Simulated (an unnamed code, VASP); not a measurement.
**BeS: VASP beside the unnamed code**

File POSCAR:

```
BeS
1.0
    0.0220824410      2.4320456090      2.4320456090
    2.4320456090      0.0220824410      2.4320456090
    2.4320456090      2.4320456090      0.0220824410
Be S
1 1
Direct
    0.0004606679      0.0004606679      0.0004606679
    0.2495393321      0.2495393321      0.2495393321
```

The input INCAR.step1:

```
SYSTEM = BeS
PREC = Accurate ; ENCUT = 520
EDIFF = 1E-5 ; ISMEAR = 0
SIGMA = 0.01 ; LREAL = .FALSE.
LASPH = .TRUE. ; NELM = 60
ALGO = Normal ; ISIF = 2
LWAVE = .TRUE. ; LCHARG = .FALSE.
NBANDS = 11 ; GGA = PE
```

File INCAR.step2:

```
SYSTEM = BeS
PREC = Accurate ; ENCUT = 520
EDIFF = 1E-6 ; ISMEAR = 0
SIGMA = 0.01 ; LREAL = .FALSE.
LASPH = .TRUE. ; NELM = 60
ALGO = Normal ; ISIF = 2
LWAVE = .FALSE. ; LCHARG = .FALSE.
GGA = PE ; LHFCALC = .TRUE.
HFSCREEN = 0.2079 ; PRECFOCK = Normal
NBANDS = 11 ; ISTART = 1
```

File KPOINTS:

```
Automatic mesh
0
G
  6 6 6
  0 0 0
```

Input for the unnamed code:

```yaml
crystal:
  lattice:
    - [0.022082441, 2.432045609, 2.432045609]
    - [2.432045609, 0.022082441, 2.432045609]
    - [2.432045609, 2.432045609, 0.022082441]
  atoms:
    - { symbol: Be, position: [0.0004606679, 0.0004606679, 0.0004606679] }
    - { symbol: S, position: [0.2495393321, 0.2495393321, 0.2495393321] }
kpoints:
  mp_grid: { grid: [6, 6, 6] }
  band_path:
    path:
      - [0.0, 0.0, 0.0]
      - [-0.5, -0.5, 0.0]
      - [-0.375, -0.375, 0.25]
      - [-0.375, 0.0, 0.375]
      - [0.0, 0.0, 0.5]
      - [-0.5, -0.25, 0.25]
      - [-0.0375, 0.0, 0.0375]
      - [0.0, 0.5, 0.5]
    npoints: 1
hamiltonian:
  xc: hse06
scf:
  occupations: { method: fixed }
  n_extra_bands: 4
output:
  forces: true
  stress: true
  eigenvalues: true
  write_density: true
  write_potential: true
  elf: true
  volumetric_format: npy
```

Change from the starting cell: epitaxial_111 strain -1.0%.

Alike in both runs: task single point; functional HSE06; k mesh 6 × 6 × 6; no spin polarisation.

|  | VASP | unnamed code |
| --- | --- | --- |
| version | VASP 6.6.1 | unnamed code |
| potentials or method | VASP PAW PBE potentials, release 64 (Be, S) | plane waves, PAW |
| plane-wave cutoff (eV) | 520 | 420 |
| occupations | gaussian, width 0.01 eV | fixed |
| valence electrons in the cell | 8 | 8 |

```tsv
	VASP	unnamed code	unnamed code less VASP
gap on the k mesh at the Fermi level (eV)	4.00	4.01	+0.009
pressure (GPa)	0.6	0.7	+0.15
traceless stress, the component that is largest in VASP (GPa)	-0.81	-0.81	-0.001
```

The unnamed code's warnings: stress exchange threshold loose, stress scf threshold loose.

Time and hardware:

|  | VASP | unnamed code |
| --- | --- | --- |
| wall time | not given | 13 s |
| run on | 1 core | 2 threads |
| processor | Intel Xeon Platinum 8375C (Ice Lake) | AMD EPYC 7R13 (Zen 3) |
| GPUs | none | 1 NVIDIA H100 GPU |
| launch command | `mpirun -np 1 vasp_std > vasp.out` | not recorded |

Each time is that of a single run on a host shared with other jobs, which can slow it. A run may also have computed things that aren't shown. The unnamed code was a development build. These times show the scale of the cost.
